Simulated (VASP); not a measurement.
# B3Te2 (Pm-3m) in VASP: notebook

Runs on B3Te2. Level: PBE. Tasks: single point.

Everything below comes from runs of VASP 6.6.1. Logs are shortened: lines on timing, memory, paths and dates and some standing lists are left out, and cuts for length are marked.

### Step 1. The cell of the first run

Symmetry: Pm-3m, No. 221, cubic system. The conventional cell has a = 4.517 Å, b = 4.517 Å, c = 4.517 Å, α = 90.00°, β = 90.00°, γ = 90.00°. Within 3.0 Å of B (site symmetry 4/mmm) lie 2 Te at 2.26 Å. Te (site symmetry m-3m) has 6 B at 2.26 Å within 3.0 Å. Within 4.2 Å of Te (site symmetry m-3m) lie 12 B at 3.19 Å and 8 Te at 3.91 Å.

The cell was generated, and may not be a known phase.

### Step 2. Single point, PBE

File INCAR:

```
SYSTEM = B3Te2
PREC     = Accurate       ! precision mode
ENCUT    = 500            ! plane-wave cutoff, eV
EDIFF    = 1E-6           ! SCF threshold, eV
ISMEAR   = 0              ! smearing method
SIGMA    = 0.1            ! smearing width, eV
LREAL    = .False.        ! projectors in reciprocal space
LASPH    = .True.         ! aspherical terms in the spheres
NELM     = 120            ! most SCF steps
ALGO     = Normal         ! electronic algorithm
ISIF     = 2              ! what is computed and relaxed
LWAVE    = .False.        ! write WAVECAR
LCHARG   = .False.        ! write CHGCAR
GGA      = PE             ! functional
NBANDS   = 18             ! bands
GGA_COMPAT= .False.
```

File KPOINTS:

```
Automatic mesh
0
Gamma
  8 8 8
  0 0 0
```

File POSCAR:

```
B3Te2
1.0
    4.5165591153      0.0000000000      0.0000000000
    0.0000000000      4.5165591153      0.0000000000
    0.0000000000      0.0000000000      4.5165591153
B Te
3 2
Direct
    0.0000000000      0.5000000000      0.5000000000
    0.5000000000      0.0000000000      0.5000000000
    0.5000000000      0.5000000000      0.0000000000
    0.5000000000      0.5000000000      0.5000000000
    0.0000000000      0.0000000000      0.0000000000
```

Potentials or basis: VASP PAW PBE potentials, release 64 (B, Te).

Started as:

```bash
$ cat potpaw_PBE.64/B/POTCAR potpaw_PBE.64/Te/POTCAR > POTCAR
$ mpirun -np 1 vasp_std > vasp.out
```

OUTCAR:

```text
SYSTEM = B3Te2
   PREC = Accurate
   ENCUT = 500
   EDIFF = 1E-6
   ISMEAR = 0
   LREAL = .False.
   LASPH = .True.
   NELM = 120
   ISIF = 2
   GGA = PE

 ion  position               nearest neighbor table
   1  0.000  0.500  0.500-   4 2.26   4 2.26
   2  0.500  0.000  0.500-   4 2.26   4 2.26
   3  0.500  0.500  0.000-   4 2.26   4 2.26
   4  0.500  0.500  0.500-   1 2.26   2 2.26   3 2.26   3 2.26   2 2.26   1 2.26
   5  0.000  0.000  0.000-

  LATTYP: Found a simple cubic cell.
 ALAT       =     4.5165591153

  Lattice vectors:

 A1 = (   4.5165591153,   0.0000000000,   0.0000000000)
 A2 = (   0.0000000000,   4.5165591153,   0.0000000000)
 A3 = (   0.0000000000,   0.0000000000,   4.5165591153)

Analysis of symmetry for initial positions (statically):
=====================================================================
 Subroutine PRICEL returns:
 Original cell was already a primitive cell.

 Routine SETGRP: Setting up the symmetry group for a
 simple cubic supercell.

 Subroutine GETGRP returns: Found 48 space group operations
 (whereof 48 operations were pure point group operations)
 out of a pool of 48 trial point group operations.

The static configuration has the point symmetry O_h .

Analysis of symmetry for dynamics (positions and initial velocities):
=====================================================================
 Subroutine PRICEL returns:
 Original cell was already a primitive cell.

 Routine SETGRP: Setting up the symmetry group for a
 simple cubic supercell.

 Subroutine GETGRP returns: Found 48 space group operations
 (whereof 48 operations were pure point group operations)
 out of a pool of 48 trial point group operations.

The dynamic configuration has the point symmetry O_h .

 Subroutine INISYM returns: Found 48 space group operations
 (whereof 48 operations are pure point group operations),
 and found     1 'primitive' translations

----------------------------------------------------------------------------------------

                                     Primitive cell

  volume of cell :      92.1347

  direct lattice vectors                    reciprocal lattice vectors
     4.516559115  0.000000000  0.000000000     0.221407486  0.000000000  0.000000000
     0.000000000  4.516559115  0.000000000     0.000000000  0.221407486  0.000000000
     0.000000000  0.000000000  4.516559115     0.000000000  0.000000000  0.221407486

  length of vectors
     4.516559115  4.516559115  4.516559115     0.221407486  0.221407486  0.221407486

  position of ions in fractional coordinates (direct lattice)
     0.000000000  0.500000000  0.500000000
     0.500000000  0.000000000  0.500000000
     0.500000000  0.500000000  0.000000000
     0.500000000  0.500000000  0.500000000
     0.000000000  0.000000000  0.000000000

  ion indices of the primitive-cell ions
   primitive index   ion index
                 1           1
                 2           2
                 3           3
                 4           4
                 5           5

----------------------------------------------------------------------------------------

 KPOINTS: Automatic mesh

Automatic generation of k-mesh.
 Grid dimensions read from file:
 generate k-points for:    8    8    8

 Generating k-lattice:

  Cartesian coordinates                     Fractional coordinates (reciprocal lattice)
     0.027675936  0.000000000  0.000000000     0.125000000  0.000000000  0.000000000
     0.000000000  0.027675936  0.000000000     0.000000000  0.125000000  0.000000000
     0.000000000  0.000000000  0.027675936     0.000000000  0.000000000  0.125000000

  Length of vectors
     0.027675936  0.027675936  0.027675936

  Shift w.r.t. Gamma in fractional coordinates (k-lattice)
     0.000000000  0.000000000  0.000000000

 Subroutine IBZKPT returns following result:
 ===========================================

 Found     35 irreducible k-points:

 Following reciprocal coordinates:
            Coordinates               Weight
  0.000000  0.000000  0.000000      1.000000
  0.125000  0.000000  0.000000      6.000000
  0.250000  0.000000  0.000000      6.000000
  0.375000  0.000000  0.000000      6.000000
  0.500000  0.000000  0.000000      3.000000
  0.125000  0.125000  0.000000     12.000000
[... 16 lines left out ...]
  0.375000  0.375000  0.125000     24.000000
  0.500000  0.375000  0.125000     24.000000
 [... further k-points ...]
   k-points           NKPTS =     35   k-points in BZ     NKDIM =     35   number of bands    NBANDS=     18
   number of dos      NEDOS =    301   number of ions     NIONS =      5
   total plane-waves  NPLWV =  46656
   dimension x,y,z NGX =    36 NGY =   36 NGZ =   36
   dimension x,y,z NGXF=    72 NGYF=   72 NGZF=   72
   ions per type =               3   2
   NGX,Y,Z   is equivalent  to a cutoff of  13.25, 13.25, 13.25 a.u.
   NGXF,Y,Z  is equivalent  to a cutoff of  26.50, 26.50, 26.50 a.u.
 SYSTEM =  B3Te2
   PREC   = accura    normal or accurate (medium, high low for compatibility)
   ISTART =      0    job   : 0-new  1-cont  2-samecut
   ICHARG =      2    charge: 1-file 2-atom 10-const
   ISPIN  =      1    spin polarized calculation?
   LNONCOLLINEAR =      F non collinear calculations
   LSORBIT =      F    spin-orbit coupling
   LASPH  =      T    aspherical Exc in radial PAW
   ENCUT  =  500.0 eV  36.75 Ry    6.06 a.u.   8.23  8.23  8.23*2*pi/ulx,y,z
   NELM   =    120;   NELMIN=  2; NELMDL= -5     # of ELM steps
   EDIFF  = 0.1E-05   stopping-criterion for ELM
   LREAL  =      F    real-space projection
   EDIFFG = 0.1E-04   stopping-criterion for IOM
   NSW    =      0    number of steps for IOM
   IBRION =     -1    ionic relax: 0-MD 1-quasi-New 2-CG
   NFREE  =      0    steps in history (QN), initial steepest desc. (CG)
   ISIF   =      2    stress and relaxation
   ISYM   =      2    0-nonsym 1-usesym 2-fastsym
   POTIM  = 0.5000    time-step for ionic-motion
   TEBEG  =    0.0;   TEEND  =   0.0 temperature during run
   PSTRESS=    0.0 pullay stress
   NELECT =      21.0000    total number of electrons
   NUPDOWN=      -1.0000    fix difference up-down
   EMIN   =  10.00;   EMAX   =-10.00  energy-range for DOS
   EFERMI =   0.00;   METHOD = LEGACY
   ISMEAR =     0;   SIGMA  =   0.10  broadening in eV -4-tet -1-fermi 0-gaus
   EFERMI_NEDOS =   21; number of points for ismear=-14 and -15
   IALGO  =     38    algorithm
   IMIX   =      4    mixing-type and parameters
     AMIX     =   0.40;   BMIX     =  1.00
     AMIX_MAG =   1.60;   BMIX_MAG =  1.00
  volume/ion in A,a.u.               =      18.43       124.35
  Fermi-wavevector in a.u.,A,eV,Ry     =   1.000016  1.889756 13.606258  1.000032
  Thomas-Fermi vector in A             =   2.132344
   LORBIT       =      0    0 simple, 1 ext, 2 COOP (PROOUT), +10 PAW based schemes
   GGA     = PE    functional components
   LHFCALC =     F    Hartree Fock is set to
   AEXX    =    0.0000 exact exchange contribution
   IVDW    =     0    specifies the selected vdW correction
   LEPSILON=     F    determine dielectric tensor
   LRPA    =     F    only Hartree local field effects (RPA)
 non-spin polarized calculation
 Gauss-broadening in eV      SIGMA  =   0.10
  energy-cutoff  :      500.00
  volume of cell :       92.13
 maximum number of plane-waves:      2360
 NGX is ok and might be reduce to    36

 number of electron      20.9999999 magnetization

 Free energy of the ion-electron system (eV)
  ---------------------------------------------------
  ext. energy  EPLUGINS =         0.00000000
  ---------------------------------------------------
  free energy    TOTEN  =       -16.34193219 eV

  energy without entropy =      -16.32843606  energy(sigma->0) =      -16.33518412

 E-fermi :   6.3270     XC(G=0):  -9.9751

 val. band max:        6.3228701112   @ k =   0.2500   0.1250   0.0000
 cond. band min:       6.3298347588   @ k =   0.5000   0.1250   0.1250
 fundamental gap:      0.0069646476
 Fermi energy:         6.3269805176

 k-point     1 :       0.0000    0.0000    0.0000
  band No.  band energies     occupation
      1      -8.4416      2.00000
      2      -4.4504      2.00000
      3      -0.2437      2.00000
      4      -0.2437      2.00000
      5      -0.2437      2.00000
      6       1.2408      2.00000
[... 10 lines left out ...]
     17       9.8018      0.00000
     18      12.0501      0.00000

 k-point     2 :       0.1250    0.0000    0.0000
  band No.  band energies     occupation
      1      -8.3805      2.00000
      2      -4.5507      2.00000
      3      -0.7205      2.00000
      4      -0.1845      2.00000
      5      -0.1845      2.00000
      6       1.2707      2.00000
[... 10 lines left out ...]
     17       9.6119      0.00000
     18      12.1434      0.00000

 k-point     3 :       0.2500    0.0000    0.0000
  band No.  band energies     occupation
      1      -8.2157      2.00000
      2      -4.8386      2.00000
      3      -1.2122      2.00000
      4      -0.0283      2.00000
      5      -0.0283      2.00000
      6       1.3464      2.00000
[... 10 lines left out ...]
     17       9.1471      0.00000
     18      12.4163      0.00000

 k-point     4 :       0.3750    0.0000    0.0000
  band No.  band energies     occupation
      1      -8.0165      2.00000
      2      -5.1904      2.00000
      3      -1.3976      2.00000
      4       0.1522      2.00000
      5       0.1522      2.00000
      6       1.4278      2.00000
[... 10 lines left out ...]
     17       8.8191      0.00000
     18      12.4592      0.00000

 k-point     5 :       0.5000    0.0000    0.0000
  band No.  band energies     occupation
      1      -7.9187      2.00000
      2      -5.3569      2.00000
      3      -1.4241      2.00000
      4       0.2366      2.00000
      5       0.2366      2.00000
      6       1.4635      2.00000
[... 10 lines left out ...]
     17      10.1118      0.00000
     18      10.9451      0.00000

 k-point     6 :       0.1250    0.1250    0.0000
  band No.  band energies     occupation
      1      -8.3208      2.00000
      2      -4.6223      2.00000
      3      -0.9757      2.00000
      4      -0.3827      2.00000
      5      -0.1269      2.00000
      6       1.6460      2.00000
[... 307 lines left out ...]
 k-point    21 :       0.3750    0.2500    0.1250
  band No.  band energies     occupation
      1      -7.8012      2.00000
      2      -4.9773      2.00000
      3      -2.0088      2.00000
      4      -1.3752      2.00000
      5      -0.4608      2.00000
      6       2.7017      2.00000
[... 10 lines left out ...]
     17       9.5644      0.00000
     18      12.6961      0.00000

 k-point    22 :       0.5000    0.2500    0.1250
  band No.  band energies     occupation
      1      -7.7239      2.00000
      2      -5.0432      2.00000
      3      -1.9921      2.00000
      4      -1.5901      2.00000
      5      -0.4321      2.00000
      6       2.7558      2.00000
[... 10 lines left out ...]
     17      10.4507      0.00000
     18      11.5497      0.00000

 k-point    23 :       0.3750    0.3750    0.1250
  band No.  band energies     occupation
      1      -7.6650      2.00000
      2      -4.8629      2.00000
      3      -2.3376      2.00000
      4      -1.9520      2.00000
      5      -0.3430      2.00000
      6       2.8101      2.00000
[... 10 lines left out ...]
     17      10.1232      0.00000
     18      12.5338      0.00000

 k-point    24 :       0.5000    0.3750    0.1250
  band No.  band energies     occupation
      1      -7.6030      2.00000
      2      -4.8210      2.00000
      3      -2.3529      2.00000
      4      -2.2789      2.00000
      5      -0.2795      2.00000
      6       2.9531      2.00000
[... 10 lines left out ...]
     17      10.6748      0.00000
     18      11.6593      0.00000

 [... further k-points ...]

------------------------ aborting loop because EDIFF is reached ----------------------------------------

  FORCE on cell =-STRESS in cart. coord.  units (eV):
  Direction    XX          YY          ZZ          XY          YZ          ZX
  --------------------------------------------------------------------------------------
  -------------------------------------------------------------------------------------
  Total        0.0887970      0.0887970      0.0887970     -0.0000000     -0.0000000      0.0000000
  in kB        1.5441368      1.5441368      1.5441368     -0.0000000     -0.0000000      0.0000000
  external PRESSURE =       1.5441368 kB  Pullay stress =       0.0000000 kB

 VOLUME and BASIS-vectors are now :
 -----------------------------------------------------------------------------
  energy-cutoff  :      500.00
  volume of cell :       92.13
      direct lattice vectors                 reciprocal lattice vectors
     4.516559115  0.000000000  0.000000000     0.221407486  0.000000000  0.000000000
     0.000000000  4.516559115  0.000000000     0.000000000  0.221407486  0.000000000
     0.000000000  0.000000000  4.516559115     0.000000000  0.000000000  0.221407486

 POSITION                                       TOTAL-FORCE (eV/Angst)
 -----------------------------------------------------------------------------------
      0.00000      2.25828      2.25828         0.000000      0.000000      0.000000
      2.25828      0.00000      2.25828         0.000000      0.000000      0.000000
      2.25828      2.25828      0.00000         0.000000      0.000000      0.000000
      2.25828      2.25828      2.25828         0.000000      0.000000      0.000000
      0.00000      0.00000      0.00000         0.000000      0.000000      0.000000
 -----------------------------------------------------------------------------------
    total drift:                                0.000000      0.000000      0.000000

  FREE ENERGIE OF THE ION-ELECTRON SYSTEM (eV)
  ---------------------------------------------------
  free  energy   TOTEN  =       -16.3419321916 eV

  energy  without entropy=      -16.3284360579  energy(sigma->0) =      -16.33518412
```

Run time: 62 s. Hardware: 1 thread of Intel Xeon 8481C, shared host; peak memory 0.22 GiB.

What came out:

```
Free energy            : -16.3419 eV
Pressure               : 0.2 GPa
Band gap on the k mesh : zero (an odd number of electrons rules out a gap without spin polarisation)
```

Caveat: spin-orbit coupling is left out, which moves the levels of the heavy elements; an odd number of electrons without spin polarisation forces a metal; a magnetic or distorted state may lie lower.

(Part 1 of 2 ends here.)

The gap in the log of VASP goes by the Fermi energy; the results here count the filled bands.